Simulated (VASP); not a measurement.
Here is a VASP 6.6.1 calculation.

Contents of INCAR:

```
  PREC = Accurate
  ENCUT = 520
  EDIFF = 1E-7
  ISMEAR = 0
  SIGMA = 0.15
  LREAL = F
  LASPH = T
  NELM = 100
  ALGO = Normal
  ISIF = 2
  LWAVE = F
  LCHARG = F
  GGA = PE
  NBANDS = 16
```

Contents of KPOINTS:

```
Automatic mesh
0
Gamma
  18 18 6
```

File POSCAR:

```
C
1.0
    1.2332770792     -2.1360444277      0.0000000000
    1.2332770792      2.1360444277      0.0000000000
    0.0000000000      0.0000000000      8.7070252276
C
4
Direct
    0.1033232465      0.8966767535      0.7797300022
    0.5633428046      0.4366571954      0.2202698915
    0.8966767535      0.1033232465      0.2202699978
    0.4366571954      0.5633428046      0.7797301085
```

Potentials or basis: VASP PAW PBE potentials, release 64 (C).

The run is started by

```console
$ cat potpaw_PBE.64/C/POTCAR > POTCAR
$ mpirun -np 1 vasp_std > vasp.out
```

Task: What does it give for the largest force?

Result: 0.012 eV/Å.

Task: Estimate the pressure.

Result: 0.4 GPa.

Stress tensor (GPa, compression positive):
```
0.53 0.00 0.00
0.00 0.50 0.01
0.00 0.01 0.16
```

Caveat: this functional lacks dispersion, which binds layers or chains, so the pressure and a relaxed spacing across them are unreliable.

Run time: the PBE single point behind this (4 atoms in its input) took 6 min on one MPI rank of Intel Xeon Platinum 8259CL (Skylake/Cascade Lake). The host was shared with other jobs.
